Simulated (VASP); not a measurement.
Write the native input for VASP 6.6.1 that does the following.

| Item | Value |
| --- | --- |
| Task | relaxation of cell and atoms |
| Functional | PBE |
| Potentials or basis | VASP PAW PBE potentials, release 64 (K_sv, Er_3, C), 4f in core |
| Cutoff | 600 eV |
| k mesh | 12 × 12 × 4 |
| Occupations | gaussian, width 0.1 eV |
| Spin | no spin polarisation |
| Dipole correction | no |
| Further INCAR settings | ALGO = Normal; EDIFF = 1e-07; IBRION = 2; EDIFFG = -0.01; NSW = 100; ISIF = 3 |

The structure of K3ErC2 lies in POSCAR:

```
K3ErC2
1.0
    3.9215534714      0.0000000000      0.0000000000
   -1.9607767357      3.3961649285      0.0000000000
    0.0000000000      0.0000000000     14.5343397415
K Er C
3 1 2
Direct
    0.3333333333      0.6666666667      0.7979003109
    0.6666666667      0.3333333333      0.2020996891
    0.0000000000      0.0000000000      0.5000000000
    0.0000000000      0.0000000000      0.0000000000
    0.3333333333      0.6666666667      0.0669868255
    0.6666666667      0.3333333333      0.9330131745
```

The cell was generated, and may not be a known phase.

One way to write it, as run:

INCAR

```
SYSTEM = K3ErC2
PREC = Accurate
ENCUT = 600
EDIFF = 1E-7
ISMEAR = 0
SIGMA = 0.1
LREAL = .False.
LASPH = .True.
NELM = 200
ALGO = Normal
ISIF = 3
LWAVE = .False.
LCHARG = .False.
GGA = PE
IBRION = 2
NSW = 100
EDIFFG = -0.01
GGA_COMPAT = .False.
NELMIN = 4
LMAXMIX = 6
```

KPOINTS

```
regular mesh
0
Gamma
  12 12 4
  0 0 0
```

Potentials or basis: VASP PAW PBE potentials, release 64 (K_sv, Er_3, C), 4f in core.

Launch:

```bash
$ cat potpaw_PBE.64/K_sv/POTCAR potpaw_PBE.64/Er_3/POTCAR potpaw_PBE.64/C/POTCAR > POTCAR
$ mpirun -np 1 vasp_std > vasp.out
```

Results of the run:

The relaxed volume is 32.46 Å³/atom and the relaxed cell is a = 3.942 Å, b = 3.942 Å, c = 14.473 Å, α = 90.00°, β = 90.00°, γ = 120.00°. The space group after relaxing (to 0.1 Å) is P-3m1 (No. 164), the energy gained by relaxing is 0.5 meV/atom and the ionic steps are 5. The pressure after relaxing is 0.0 GPa. The band gap on the k mesh is zero (bands 22 and 23 overlap by 0.64 eV).

Caveat: spin-orbit coupling is left out, which moves the levels of the heavy elements; the 4f electrons are frozen in the core, so they carry no moment and show no levels.

It took 12 min on 1 thread of Intel(R) Xeon(R) 6975P-C (Granite Rapids) (shared host), peak memory 0.67 GiB.
